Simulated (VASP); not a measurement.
Set up this calculation in VASP 6.6.1, as the native input.

| Quantity | Value |
| --- | --- |
| Task | relaxation of shape and atoms at fixed volume |
| Functional | PBEsol |
| Potentials or basis | VASP PAW PBE potentials, release 64 (Pa, Br) |
| Cutoff | 600 eV |
| k mesh | 6 × 6 × 6 |
| Occupations | gaussian, width 0.05 eV |
| Spin | collinear spin |
| Starting moments | [1.24, 0.0, 0.0] μB |
| Dipole correction | no |
| Further INCAR settings | ALGO = Normal; EDIFF = 1e-06; IBRION = 2; EDIFFG = -0.01; NSW = 60; ISIF = 4 |

The structure of PaBr2 lies in POSCAR:

```
PaBr2
1.0
   -1.7515894751      1.7515894751      6.7203916748
    1.7515894751     -1.7515894751      6.7203916748
    1.7515894751      1.7515894751     -6.7203916748
Pa Br
1 2
Direct
    0.0000000000      0.0000000000      0.0000000000
    0.3727765305      0.3727765305      0.0000000000
    0.6272234695      0.6272234695      0.0000000000
```

One way to write it, as run:

INCAR

```
ALGO = Normal
EDIFF = 1E-6
EDIFFG = -0.01
ENCUT = 600
GGA = PS
IBRION = 2
ISIF = 4
ISMEAR = 0
ISPIN = 2
LASPH = True
LCHARG = False
LMAXMIX = 6
LORBIT = 11
LREAL = False
LWAVE = False
MAGMOM = 1.24 0 0
NELM = 150
NSW = 60
PREC = Accurate
SIGMA = 0.05
```

KPOINTS

```
k-points
0
Gamma
  6 6 6
```

Potentials or basis: VASP PAW PBE potentials, release 64 (Pa, Br).

Command:

```console
$ cat potpaw_PBE.64/Pa/POTCAR potpaw_PBE.64/Br/POTCAR > POTCAR
$ mpirun -np 1 vasp_std > vasp.out
```

Results of the run:

```
Energy gained by relaxing                             : 0.2 meV/atom
Ionic steps                                           : 3
Pressure after relaxing                               : -0.3 GPa
Largest force after relaxing                          : 0.006 eV/Å
Net moment                                            : 1.45 μB per cell
Site moments                                          : Pa +1.25; Br -0.01 μB
Valence electrons inside the program's atomic spheres : Pa 10.71; Br 4.87
```

Caveat: the PAW data sets were made with another functional, which shifts forces and pressure a little.

Wall time 19 min on 1 thread of Intel Xeon 6975P-C, on a shared host, peak memory 0.76 GiB.
